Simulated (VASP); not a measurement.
# MgTe (F-43m) in VASP: notebook

MgTe is run at these levels: LDA, PBEsol; tasks: single point.

Everything below comes from runs of VASP 6.6.1. Logs are shortened: lines on timing, memory, paths and dates and some standing lists are left out, and cuts for length are marked.

### Step 1. The cell of the first run

Symmetry: F-43m, No. 216, cubic system. The conventional cell has a = 6.371 Å, b = 6.371 Å, c = 6.371 Å, α = 90.00°, β = 90.00°, γ = 90.00°. Te (site symmetry -43m) has 4 Mg at 2.76 Å within 3.6 Å. Mg (site symmetry -43m) has 4 Te at 2.76 Å within 3.6 Å.

### Step 2. Single point, LDA

INCAR reads:

```
SYSTEM = MgTe
PREC = Accurate ; ENCUT = 600
EDIFF = 1E-6 ; ISMEAR = -1
SIGMA = 0.05 ; LREAL = .FALSE.
LASPH = .TRUE. ; NELM = 120
ALGO = Normal ; ISIF = 2
LWAVE = .FALSE. ; LCHARG = .FALSE.
NBANDS = 11 ; GGA_COMPAT = .FALSE.
```

KPOINTS reads:

```
regular mesh
0
G
  7 7 7
  0 0 0
```

POSCAR reads:

```
MgTe
1.0
    0.0000000000      3.1852677366      3.1852677366
    3.1852677366      0.0000000000      3.1852677366
    3.1852677366      3.1852677366      0.0000000000
Te Mg
1 1
Direct
    0.2500000000      0.2500000000      0.2500000000
    0.0000000000      0.0000000000      0.0000000000
```

Potentials or basis: VASP PAW LDA potentials, release 64 (Te, Mg).

On the command line:

```sh
$ cat potpaw_LDA.64/Te/POTCAR potpaw_LDA.64/Mg/POTCAR > POTCAR
$ mpirun -np 1 vasp_std > vasp.out
```

OUTCAR:

```text
SYSTEM = MgTe
   PREC = Accurate
   ENCUT = 600
   EDIFF = 1E-6
   ISMEAR = -1
   LREAL = .FALSE.
   LASPH = .TRUE.
   NELM = 120
   ISIF = 2

 ion  position               nearest neighbor table
   1  0.250  0.250  0.250-   2 2.76   2 2.76   2 2.76   2 2.76
   2  0.000  0.000  0.000-   1 2.76   1 2.76   1 2.76   1 2.76

  LATTYP: Found a face centered cubic cell.
 ALAT       =     6.3705354732

  Lattice vectors:

 A1 = (   0.0000000000,   3.1852677366,   3.1852677366)
 A2 = (   3.1852677366,   0.0000000000,   3.1852677366)
 A3 = (   3.1852677366,   3.1852677366,   0.0000000000)

Analysis of symmetry for initial positions (statically):
=====================================================================
 Subroutine PRICEL returns:
 Original cell was already a primitive cell.

 Routine SETGRP: Setting up the symmetry group for a
 face centered cubic supercell.

 Subroutine GETGRP returns: Found 24 space group operations
 (whereof 24 operations were pure point group operations)
 out of a pool of 48 trial point group operations.

The static configuration has the point symmetry T_d .

Analysis of symmetry for dynamics (positions and initial velocities):
=====================================================================
 Subroutine PRICEL returns:
 Original cell was already a primitive cell.

 Routine SETGRP: Setting up the symmetry group for a
 face centered cubic supercell.

 Subroutine GETGRP returns: Found 24 space group operations
 (whereof 24 operations were pure point group operations)
 out of a pool of 48 trial point group operations.

The dynamic configuration has the point symmetry T_d .

 Subroutine INISYM returns: Found 24 space group operations
 (whereof 24 operations are pure point group operations),
 and found     1 'primitive' translations

----------------------------------------------------------------------------------------

                                     Primitive cell

  volume of cell :      64.6350

  direct lattice vectors                    reciprocal lattice vectors
     0.000000000  3.185267737  3.185267737    -0.156972676  0.156972676  0.156972676
     3.185267737  0.000000000  3.185267737     0.156972676 -0.156972676  0.156972676
     3.185267737  3.185267737  0.000000000     0.156972676  0.156972676 -0.156972676

  length of vectors
     4.504648833  4.504648833  4.504648833     0.271884650  0.271884650  0.271884650
[... 80 lines left out ...]
   IBRION =     -1    ionic relax: 0-MD 1-quasi-New 2-CG
   NFREE  =      0    steps in history (QN), initial steepest desc. (CG)
   ISIF   =      2    stress and relaxation
   ISYM   =      2    0-nonsym 1-usesym 2-fastsym
   POTIM  = 0.5000    time-step for ionic-motion
   TEBEG  =    0.0;   TEEND  =   0.0 temperature during run
   PSTRESS=    0.0 pullay stress
   NELECT =       8.0000    total number of electrons
   NUPDOWN=      -1.0000    fix difference up-down
   EMIN   =  10.00;   EMAX   =-10.00  energy-range for DOS
   EFERMI =   0.00;   METHOD = LEGACY
   ISMEAR =    -1;   SIGMA  =   0.05  broadening in eV -4-tet -1-fermi 0-gaus
   EFERMI_NEDOS =   21; number of points for ismear=-14 and -15
   IALGO  =     38    algorithm
   IMIX   =      4    mixing-type and parameters
     AMIX     =   0.40;   BMIX     =  1.00
     AMIX_MAG =   1.60;   BMIX_MAG =  1.00
  volume/ion in A,a.u.               =      32.32       218.09
  Fermi-wavevector in a.u.,A,eV,Ry     =   0.815860  1.541752  9.056409  0.665627
  Thomas-Fermi vector in A             =   1.926024
   LORBIT       =      0    0 simple, 1 ext, 2 COOP (PROOUT), +10 PAW based schemes
   GGA     = CA    functional components
   LHFCALC =     F    Hartree Fock is set to
   AEXX    =    0.0000 exact exchange contribution
   IVDW    =     0    specifies the selected vdW correction
   LEPSILON=     F    determine dielectric tensor
   LRPA    =     F    only Hartree local field effects (RPA)
 non-spin polarized calculation
  energy-cutoff  :      600.00
  volume of cell :       64.64
 maximum number of plane-waves:      2180
   NGX = 17   NGY = 17   NGZ = 17

 number of electron       8.0000000 magnetization

 Free energy of the ion-electron system (eV)
  ---------------------------------------------------
  ext. energy  EPLUGINS =         0.00000000
  ---------------------------------------------------
  free energy    TOTEN  =        -7.30641249 eV

  energy without entropy =       -7.30641249  energy(sigma->0) =       -7.30641249

 E-fermi :   3.0571     XC(G=0):  -8.2985

 val. band max:        2.0293519820   @ k =   0.0000   0.0000   0.0000
 cond. band min:       4.4306387499   @ k =   0.0000   0.0000   0.0000
 fundamental gap:      2.4012867679
 Fermi energy:         3.0570914432

 k-point     1 :       0.0000    0.0000    0.0000
  band No.  band energies     occupation
      1      -8.3611      2.00000
      2       2.0294      2.00000
      3       2.0294      2.00000
      4       2.0294      2.00000
      5       4.4306      0.00000
      6       7.4594      0.00000
      7       7.4594      0.00000
      8       7.4594      0.00000
      9      10.6530      0.00000
     10      10.6530      0.00000
     11      10.6646      0.00000
[... 253 lines left out ...]
 k-point    20 :      -0.2857    0.4286    0.1429
  band No.  band energies     occupation
      1      -7.5038      2.00000
      2      -0.8278      2.00000
      3      -0.0812      2.00000
      4       0.7389      2.00000
      5       6.1210      0.00000
      6       7.5956      0.00000
      7       8.5496      0.00000
      8       8.8798      0.00000
      9      11.1774      0.00000
     10      12.0633      0.00000
     11      14.2984      0.00000

------------------------ aborting loop because EDIFF is reached ----------------------------------------

  FORCE on cell =-STRESS in cart. coord.  units (eV):
  Direction    XX          YY          ZZ          XY          YZ          ZX
  --------------------------------------------------------------------------------------
  -------------------------------------------------------------------------------------
  Total       -0.0258453     -0.0258453     -0.0258453      0.0000000      0.0000000      0.0000000
  in kB       -0.6406547     -0.6406547     -0.6406547      0.0000000      0.0000000      0.0000000
  external PRESSURE =      -0.6406547 kB  Pullay stress =       0.0000000 kB

 VOLUME and BASIS-vectors are now :
 -----------------------------------------------------------------------------
  energy-cutoff  :      600.00
  volume of cell :       64.64
      direct lattice vectors                 reciprocal lattice vectors
     0.000000000  3.185267737  3.185267737    -0.156972676  0.156972676  0.156972676
     3.185267737  0.000000000  3.185267737     0.156972676 -0.156972676  0.156972676
     3.185267737  3.185267737  0.000000000     0.156972676  0.156972676 -0.156972676

 POSITION                                       TOTAL-FORCE (eV/Angst)
 -----------------------------------------------------------------------------------
      1.59263      1.59263      1.59263         0.000000     -0.000000      0.000000
      0.00000      0.00000      0.00000        -0.000000      0.000000     -0.000000
 -----------------------------------------------------------------------------------
    total drift:                                0.000000      0.000000      0.000000

  FREE ENERGIE OF THE ION-ELECTRON SYSTEM (eV)
  ---------------------------------------------------
  free  energy   TOTEN  =        -7.3064124912 eV

  energy  without entropy=       -7.3064124912  energy(sigma->0) =       -7.30641249
```

OSZICAR:

```text
N       E                     dE             d eps       ncg     rms          rms(c)
DAV:   1     0.234584052781E+02    0.23458E+02   -0.32583E+03   440   0.618E+02
DAV:   2    -0.582295904415E+01   -0.29281E+02   -0.28180E+02   523   0.831E+01
DAV:   3    -0.751916854204E+01   -0.16962E+01   -0.16924E+01   558   0.227E+01
DAV:   4    -0.754438920903E+01   -0.25221E-01   -0.25219E-01   511   0.327E+00
DAV:   5    -0.754501219652E+01   -0.62299E-03   -0.62299E-03   559   0.501E-01    0.298E+00
DAV:   6    -0.734754860091E+01    0.19746E+00   -0.32308E-01   470   0.192E+00    0.189E+00
DAV:   7    -0.730757624771E+01    0.39972E-01   -0.18564E-01   520   0.150E+00    0.867E-01
DAV:   8    -0.730645940519E+01    0.11168E-02   -0.80991E-03   479   0.426E-01    0.135E-01
DAV:   9    -0.730640074565E+01    0.58660E-04   -0.52017E-04   503   0.105E-01    0.843E-02
DAV:  10    -0.730641430818E+01   -0.13563E-04   -0.30524E-05   509   0.295E-02    0.159E-02
DAV:  11    -0.730641251949E+01    0.17887E-05   -0.11858E-05   482   0.126E-02    0.774E-03
DAV:  12    -0.730641249121E+01    0.28282E-07   -0.35636E-07   292   0.345E-03
   1 F= -.73064125E+01 E0= -.73064125E+01  d E =-.524325E-10
```

Wall time 24 s (1 thread of Intel Xeon 8259CL, shared host); peak memory 0.18 GiB.

Results:

```yaml
Free_energy: -7.3064 eV
Pressure: -0.1 GPa
Band_gap_on_the_k_mesh: 2.40 eV, direct
```

Levels at points of the mesh, in eV from the valence-band top:
| k point | band 2 | band 3 | band 4 | band 5 | band 6 | band 7 |
| --- | --- | --- | --- | --- | --- | --- |
| (0.00, 0.00, 0.00) | 0.00 | 0.00 | 0.00 | 2.40 | 5.43 | 5.43 |

Caveat: spin-orbit coupling is left out, which moves the levels of the heavy elements. As with any semilocal functional, this LDA gap is likely too small.

### Step 3. Single point, PBEsol

This run uses another cell than the first one, of 33.37 Å³/atom, 1.033 times its volume.

INCAR reads:

```
ALGO = Normal
EDIFF = 1E-6
ENCUT = 600
GGA = PS
GGA_COMPAT = F
ISIF = 2
ISMEAR = -1
LASPH = T
LCHARG = F
LREAL = F
LWAVE = F
NBANDS = 11
NELM = 120
PREC = Accurate
SIGMA = 0.05
```

KPOINTS reads:

```
k-points
0
Gamma
  7 7 7
```

POSCAR reads:

```
MgTe
1.0
    0.0000000000      3.2194777045      3.2194777045
    3.2194777045      0.0000000000      3.2194777045
    3.2194777045      3.2194777045      0.0000000000
Te Mg
1 1
Direct
    0.2500000000      0.2500000000      0.2500000000
    0.0000000000      0.0000000000      0.0000000000
```

Potentials or basis: VASP PAW PBE potentials, release 64 (Te, Mg).

On the command line:

```sh
$ cat potpaw_PBE.64/Te/POTCAR potpaw_PBE.64/Mg/POTCAR > POTCAR
$ mpirun -np 1 vasp_std > vasp.out
```

Run time: 27 s. Hardware: 1 thread of Intel Xeon 8259CL, shared host; peak memory 0.21 GiB.

The run converged. Its results:

```
Free energy            : -6.8927 eV
Pressure               : 0.0 GPa
Band gap on the k mesh : 2.35 eV, direct
```

Levels at points of the mesh, in eV from the valence-band top:
```tsv
k point	band 1	band 2	band 3	band 4	band 5	band 6	band 7	band 8	band 9
(0.00, 0.00, 0.00)	-10.25	0.00	0.00	0.00	2.35	5.43	5.43	5.43	8.58
```

Caveat: the PAW data sets were made with another functional, which shifts forces and pressure a little; spin-orbit coupling is left out, which moves the levels of the heavy elements. Expect the measured gap to be larger: semilocal functionals such as PBEsol lack the derivative discontinuity.
